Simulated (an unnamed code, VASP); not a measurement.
## One calculation of AlNi, two programs

File INCAR:

```
SYSTEM = AlNi
PREC = Accurate
ENCUT = 600
EDIFF = 1E-7
ISMEAR = -1
SIGMA = 1.0
LREAL = .False.
LASPH = .True.
NELM = 120
ALGO = Normal
ISIF = 3
LWAVE = .False.
LCHARG = .False.
GGA = PE
IBRION = 2
NSW = 80
EDIFFG = -0.005
GGA_COMPAT = .False.
NELMIN = 4
```

Contents of KPOINTS:

```
Automatic mesh
0
Gamma
  13 13 13
  0 0 0
```

The input POSCAR:

```
AlNi
1.0
    2.8597113000      0.0000000000      0.0000000000
    0.0000000000      2.8597113000      0.0000000000
    0.0000000000      0.0000000000      2.8597113000
Al Ni
1 1
Direct
    0.5000000000      0.5000000000      0.5000000000
    0.0000000000      0.0000000000      0.0000000000
```

Input for the unnamed code:

```yaml
crystal:
  lattice:
    - [2.8597113, 0.0, 0.0]
    - [0.0, 2.8597113, 0.0]
    - [0.0, 0.0, 2.8597113]
  atoms:
    - { symbol: Al, position: [0.5, 0.5, 0.5] }
    - { symbol: Ni, position: [0.0, 0.0, 0.0] }
basis:
  ecutwfc: 420
  xc_grid: 2
hamiltonian:
  xc: pbe
  pseudopotentials: { kind: paw, paw: { folder: soft_1 } }
kpoints:
  mp_grid: { grid: [13, 13, 13] }
scf:
  occupations: { method: fermi_dirac, width: 1.0 }
  max_iter: 120
relax:
  f_tol: 0.005
  max_steps: 60
  cell: {}
output:
  forces: true
  stress: true
checkpoint:
  write: "../cell.run"
  compress: false
  write_wavefunctions: false
  write_every: 100000
```

Alike in both runs: task relaxation of cell and atoms; functional PBE; k mesh 13 × 13 × 13; occupations fermi-dirac, width 1 eV; no spin polarisation.

|  | VASP | unnamed code |
| --- | --- | --- |
| version | VASP 6.6.1 | unnamed code |
| potentials or method | VASP PAW PBE potentials, release 64 (Al, Ni), cutoff 600 eV | plane-wave PAW DFT |
| valence electrons in the cell | 13 | 21 |

The unnamed code gave:

* relaxed volume (Å³/atom): 13.54
* relaxed cell length with the largest relative difference (Å): 3.003

Problem. What did VASP give for the same quantities?

Solution. Relaxed volume (Å³/atom): 13.53; relaxed cell length with the largest relative difference (Å): 3.003.

VASP's potentials hold 13 valence electrons a cell and the unnamed code's 21, so a difference there can come from the potentials and not from the codes.

Noted on VASP's run: the volume moved by over 15 %.

How long it took:

- unnamed code: 5.9 s of wall time on 4 threads of an AMD EPYC 7R43 (Zen 3), started by `dft run input.yaml --threads 4 --pin off --max-ram 9420MiB --backend cpu --events-out ev --progress --plain --runs-dir out`.

Each time is that of a single run on a shared host, so it is rough. The unnamed code's time covers its whole relaxation, of 7 steps. The unnamed code was a development build. These times show the scale of the cost.
